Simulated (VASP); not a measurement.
# Bi2Se3 in VASP: single point with PBEsol+D4

Aim: the single point of Bi2Se3 with PBEsol+D4.

Program: VASP 6.6.1. These are calculated values, not measurements. Logs are shortened: lines on timing, memory, paths and dates and some standing lists are left out, and cuts for length are marked.

## Step 1: The cell of the first run

The cell holds a slab with vacuum, 5 atoms: a = 4.022 Å, b = 4.022 Å, c = 30.580 Å, α = 90.00°, β = 90.00°, γ = 120.00°.

## Step 2: Single point, PBEsol+D4

Contents of INCAR:

```
SYSTEM = Bi2Se3
ALGO = Normal
DIPOL = 0.5 0.5 0.644
EDIFF = 1E-6
ENCUT = 400
GGA = PS
GGA_COMPAT = .FALSE.
IDIPOL = 3
ISIF = 2
ISMEAR = 0
IVDW = 13
LASPH = .TRUE.
LCHARG = .FALSE.
LDIPOL = .TRUE.
LREAL = .FALSE.
LWAVE = .FALSE.
NBANDS = 32
NELM = 120
NELMDL = -8
PREC = Accurate
SIGMA = 0.04
```

Contents of KPOINTS:

```
k-points
0
G
  12 12 1
  0 0 0
```

Contents of POSCAR:

```
Bi2Se3
1.0
    4.0216635923      0.0000000000      0.0000000000
   -2.0108317962      3.4828628364      0.0000000000
    0.0000000000      0.0000000000     30.5800000000
Se Bi
3 2
Direct
    0.6666666667      0.3333333333      0.5284696545
    0.0000000000      0.0000000000      0.6444115289
    0.3333333333      0.6666666667      0.7603112485
    0.3333333333      0.6666666667      0.5809737914
    0.6666666667      0.3333333333      0.7079596434
```

Potentials or basis: VASP PAW PBE potentials, release 64 (Se, Bi_d).

Started as:

```sh
> cat potpaw_PBE.64/Se/POTCAR potpaw_PBE.64/Bi_d/POTCAR > POTCAR
> mpirun -np 1 vasp_std > vasp.out
```

OUTCAR:

```text
SYSTEM = Bi2Se3
   EDIFF = 1E-6
   ENCUT = 400
   GGA = PS
   ISIF = 2
   ISMEAR = 0
   IVDW = 13
   LASPH = .TRUE.
   LREAL = .FALSE.
   NELM = 120
   NELMDL = -8
   PREC = Accurate

 ion  position               nearest neighbor table
   1  0.667  0.333  0.528-   4 2.82   4 2.82   4 2.82
   2  0.000  0.000  0.644-   4 3.03   4 3.03   4 3.03   5 3.03   5 3.03   5 3.03
   3  0.333  0.667  0.760-   5 2.82   5 2.82   5 2.82
   4  0.333  0.667  0.581-   1 2.82   1 2.82   1 2.82   2 3.03   2 3.03   2 3.03
   5  0.667  0.333  0.708-   3 2.82   3 2.82   3 2.82   2 3.03   2 3.03   2 3.03

  LATTYP: Found a hexagonal cell.
 ALAT       =     4.0216635923
 C/A-ratio  =     7.6038184941

  Lattice vectors:

 A1 = (   4.0216635923,   0.0000000000,   0.0000000000)
 A2 = (  -2.0108317962,   3.4828628364,   0.0000000000)
 A3 = (   0.0000000000,   0.0000000000,  30.5800000000)

Analysis of symmetry for initial positions (statically):
=====================================================================
 Subroutine PRICEL returns:
 Original cell was already a primitive cell.

 Routine SETGRP: Setting up the symmetry group for a
 hexagonal supercell.

 Subroutine GETGRP returns: Found  6 space group operations
 (whereof  6 operations were pure point group operations)
 out of a pool of 24 trial point group operations.

The static configuration has the point symmetry C_3v.

Analysis of symmetry for dynamics (positions and initial velocities):
=====================================================================
 Subroutine PRICEL returns:
 Original cell was already a primitive cell.

 Routine SETGRP: Setting up the symmetry group for a
 hexagonal supercell.

 Subroutine GETGRP returns: Found  6 space group operations
 (whereof  6 operations were pure point group operations)
 out of a pool of 24 trial point group operations.

The dynamic configuration has the point symmetry C_3v.

 Subroutine INISYM returns: Found  6 space group operations
 (whereof  6 operations are pure point group operations),
 and found     1 'primitive' translations

----------------------------------------------------------------------------------------

                                     Primitive cell

  volume of cell :     428.3311

  direct lattice vectors                    reciprocal lattice vectors
     4.021663592  0.000000000  0.000000000     0.248653319  0.143560061  0.000000000
    -2.010831796  3.482862836  0.000000000     0.000000000  0.287120121  0.000000000
     0.000000000  0.000000000 30.580000000     0.000000000  0.000000000  0.032701112

  length of vectors
     4.021663592  4.021663592 30.580000000     0.287120121  0.287120121  0.032701112

  position of ions in fractional coordinates (direct lattice)
     0.666666667  0.333333333  0.528469655
     0.000000000  0.000000000  0.644411529
     0.333333333  0.666666667  0.760311249
     0.333333333  0.666666667  0.580973791
     0.666666667  0.333333333  0.707959643

  ion indices of the primitive-cell ions
   primitive index   ion index
                 1           1
                 2           2
                 3           3
                 4           4
                 5           5

----------------------------------------------------------------------------------------

 KPOINTS: k-points

Automatic generation of k-mesh.
 Grid dimensions read from file:
 generate k-points for:   12   12    1

 Generating k-lattice:

  Cartesian coordinates                     Fractional coordinates (reciprocal lattice)
     0.020721110  0.011963338  0.000000000     0.083333333  0.000000000  0.000000000
     0.000000000  0.023926677  0.000000000     0.000000000  0.083333333  0.000000000
     0.000000000  0.000000000  0.032701112     0.000000000  0.000000000  1.000000000

  Length of vectors
     0.023926677  0.023926677  0.032701112

  Shift w.r.t. Gamma in fractional coordinates (k-lattice)
     0.000000000  0.000000000  0.000000000

 Subroutine IBZKPT returns following result:
 ===========================================

 Found     19 irreducible k-points:

 Following reciprocal coordinates:
            Coordinates               Weight
  0.000000  0.000000  0.000000      1.000000
  0.083333  0.000000  0.000000      6.000000
  0.166667  0.000000  0.000000      6.000000
  0.250000  0.000000  0.000000      6.000000
  0.333333  0.000000  0.000000      6.000000
  0.416667  0.000000  0.000000      6.000000
[... 11 lines left out ...]
  0.333333  0.250000  0.000000     12.000000
  0.333333  0.333333  0.000000      2.000000
   k-points           NKPTS =     19   k-points in BZ     NKDIM =     19   number of bands    NBANDS=     32
   number of dos      NEDOS =    301   number of ions     NIONS =      5
   total plane-waves  NPLWV = 156800
   dimension x,y,z NGX =    28 NGY =   28 NGZ =  200
   dimension x,y,z NGXF=    56 NGYF=   56 NGZF=  400
   ions per type =               3   2
   NGX,Y,Z   is equivalent  to a cutoff of  11.57, 11.57, 10.87 a.u.
   NGXF,Y,Z  is equivalent  to a cutoff of  23.15, 23.15, 21.75 a.u.
 SYSTEM =  Bi2Se3
   PREC   = accura    normal or accurate (medium, high low for compatibility)
   ISTART =      0    job   : 0-new  1-cont  2-samecut
   ICHARG =      2    charge: 1-file 2-atom 10-const
   ISPIN  =      1    spin polarized calculation?
   LNONCOLLINEAR =      F non collinear calculations
   LSORBIT =      F    spin-orbit coupling
   LASPH  =      T    aspherical Exc in radial PAW
   ENCUT  =  400.0 eV  29.40 Ry    5.42 a.u.   6.56  6.56 49.87*2*pi/ulx,y,z
   NELM   =    120;   NELMIN=  2; NELMDL= -8     # of ELM steps
   EDIFF  = 0.1E-05   stopping-criterion for ELM
   LREAL  =      F    real-space projection
   EDIFFG = 0.1E-04   stopping-criterion for IOM
   NSW    =      0    number of steps for IOM
   IBRION =     -1    ionic relax: 0-MD 1-quasi-New 2-CG
   NFREE  =      0    steps in history (QN), initial steepest desc. (CG)
   ISIF   =      2    stress and relaxation
   ISYM   =      2    0-nonsym 1-usesym 2-fastsym
   POTIM  = 0.5000    time-step for ionic-motion
   TEBEG  =    0.0;   TEEND  =   0.0 temperature during run
   PSTRESS=    0.0 pullay stress
   NELECT =      48.0000    total number of electrons
   NUPDOWN=      -1.0000    fix difference up-down
   EMIN   =  10.00;   EMAX   =-10.00  energy-range for DOS
   EFERMI =   0.00;   METHOD = LEGACY
   ISMEAR =     0;   SIGMA  =   0.04  broadening in eV -4-tet -1-fermi 0-gaus
   EFERMI_NEDOS =   21; number of points for ismear=-14 and -15
   IALGO  =     38    algorithm
   IMIX   =      4    mixing-type and parameters
     AMIX     =   0.40;   BMIX     =  1.00
     AMIX_MAG =   1.60;   BMIX_MAG =  1.00
  volume/ion in A,a.u.               =      85.67       578.10
  Fermi-wavevector in a.u.,A,eV,Ry     =   0.789276  1.491515  8.475832  0.622956
  Thomas-Fermi vector in A             =   1.894385
   LORBIT       =      0    0 simple, 1 ext, 2 COOP (PROOUT), +10 PAW based schemes
   GGA     = PS    functional components
   LHFCALC =     F    Hartree Fock is set to
   AEXX    =    0.0000 exact exchange contribution
   IVDW    =    13    specifies the selected vdW correction
   LEPSILON=     F    determine dielectric tensor
   LRPA    =     F    only Hartree local field effects (RPA)
 non-spin polarized calculation
 Gauss-broadening in eV      SIGMA  =   0.04
  energy-cutoff  :      400.00
  volume of cell :      428.33
 maximum number of plane-waves:      7887
 NGX is ok and might be reduce to    28
   NGX = 13   NGY = 13   NGZ = 99

 dipolmoment           0.000000      0.000000      0.002461 electrons x Angstroem

 number of electron      47.9999996 magnetization

 dipolmoment           0.000000      0.000000     -0.000886 electrons x Angstroem

 Free energy of the ion-electron system (eV)
  ---------------------------------------------------
  ext. energy  EPLUGINS =         0.00000000
  ---------------------------------------------------
  free energy    TOTEN  =       -21.90888666 eV

  energy without entropy =      -21.90888666  energy(sigma->0) =      -21.90888666

 E-fermi :  -2.2361     XC(G=0):  -3.4953

 val. band max:       -2.4491120043   @ k =   0.0833   0.0000   0.0000
 cond. band min:      -1.4576840709   @ k =   0.0000   0.0000   0.0000
 fundamental gap:      0.9914279334
 Fermi energy:        -2.2361053235

 k-point     1 :       0.0000    0.0000    0.0000
  band No.  band energies     occupation
      1     -25.0145      2.00000
      2     -25.0145      2.00000
      3     -25.0066      2.00000
      4     -25.0066      2.00000
      5     -24.9909      2.00000
      6     -24.9826      2.00000
[... 24 lines left out ...]
     31       2.9578      0.00000
     32       2.9854      0.00000

 k-point     2 :       0.0833    0.0000    0.0000
  band No.  band energies     occupation
      1     -25.0155      2.00000
      2     -25.0120      2.00000
      3     -25.0076      2.00000
      4     -25.0042      2.00000
      5     -24.9895      2.00000
      6     -24.9815      2.00000
[... 24 lines left out ...]
     31       3.0558      0.00000
     32       3.0871      0.00000

 k-point     3 :       0.1667    0.0000    0.0000
  band No.  band energies     occupation
      1     -25.0188      2.00000
      2     -25.0107      2.00000
      3     -25.0055      2.00000
      4     -24.9977      2.00000
      5     -24.9865      2.00000
      6     -24.9834      2.00000
[... 24 lines left out ...]
     31       3.1084      0.00000
     32       3.3236      0.00000

 k-point     4 :       0.2500    0.0000    0.0000
  band No.  band energies     occupation
      1     -25.0243      2.00000
      2     -25.0157      2.00000
      3     -24.9974      2.00000
      4     -24.9905      2.00000
      5     -24.9895      2.00000
      6     -24.9822      2.00000
[... 479 lines left out ...]
     31       3.9133      0.00000
     32       3.9371      0.00000

 k-point    18 :       0.3333    0.2500    0.0000
  band No.  band energies     occupation
      1     -25.0217      2.00000
      2     -25.0134      2.00000
      3     -25.0024      2.00000
      4     -24.9920      2.00000
      5     -24.9895      2.00000
      6     -24.9823      2.00000
[... 24 lines left out ...]
     31       3.7808      0.00000
     32       4.8279      0.00000

 k-point    19 :       0.3333    0.3333    0.0000
  band No.  band energies     occupation
      1     -25.0172      2.00000
      2     -25.0092      2.00000
      3     -25.0079      2.00000
      4     -24.9943      2.00000
      5     -24.9844      2.00000
      6     -24.9842      2.00000
[... 24 lines left out ...]
     31       4.9212      0.00000
     32       4.9331      0.00000

------------------------ aborting loop because EDIFF is reached ----------------------------------------

 vacuum level on the upper side and lower side of the slab       (xc-potential included)        -0.013        -0.002

  DFT-D4 for vdW energy calculation

  Edisp (eV):   -1.00923

  FORCE on cell =-STRESS in cart. coord.  units (eV):
  Direction    XX          YY          ZZ          XY          YZ          ZX
  --------------------------------------------------------------------------------------
  -------------------------------------------------------------------------------------
  Total       1.08510     1.08510     0.00243    -0.00000    -0.00000     0.00000
  in kB       4.05882     4.05882     0.00910    -0.00000    -0.00000     0.00000
  external pressure =        2.71 kB  Pullay stress =        0.00 kB

 VOLUME and BASIS-vectors are now :
 -----------------------------------------------------------------------------
  energy-cutoff  :      400.00
  volume of cell :      428.33
      direct lattice vectors                 reciprocal lattice vectors
     4.021663592  0.000000000  0.000000000     0.248653319  0.143560061  0.000000000
    -2.010831796  3.482862836  0.000000000     0.000000000  0.287120121  0.000000000
     0.000000000  0.000000000 30.580000000     0.000000000  0.000000000  0.032701112

 POSITION                                       TOTAL-FORCE (eV/Angst)
 -----------------------------------------------------------------------------------
      2.01083      1.16095     16.16060         0.000000      0.000000      0.012353
      0.00000      0.00000     19.70610         0.000000      0.000000      0.010860
     -0.00000      2.32191     23.25032        -0.000000     -0.000000      0.020825
     -0.00000      2.32191     17.76618         0.000000      0.000000     -0.031343
      2.01083      1.16095     21.64941        -0.000000      0.000000     -0.012694
 -----------------------------------------------------------------------------------
    total drift:                                0.000000     -0.000000     -0.002401

  FREE ENERGIE OF THE ION-ELECTRON SYSTEM (eV)
  ---------------------------------------------------
  free  energy   TOTEN  =       -22.9181183457 eV

  energy  without entropy=      -22.9181183457  energy(sigma->0) =      -22.91811835

 vacuum level on the upper side and lower side of the slab         3.349         3.361
```

It took 5.7 min on 1 thread of Intel Xeon 8481C, shared host; peak memory 0.48 GiB.

What came out:

```yaml
Free_energy: -22.9181 eV
Largest_force: 0.031 eV/Å
Band_gap_on_the_k_mesh: 0.99 eV (least direct gap 1.32 eV)
Dispersion_energy_per_atom: -0.202 eV
```

Forces in eV/Å, atoms in the order of the input:
```
Se   0.000  0.000  0.012
Se   0.000  0.000  0.011
Se   0.000  0.000  0.021
Bi   0.000  0.000 -0.031
Bi   0.000  0.000 -0.013
```

Caveat: the PAW data sets were made with another functional, which shifts forces and pressure a little; spin-orbit coupling is left out, which moves the levels of the heavy elements.
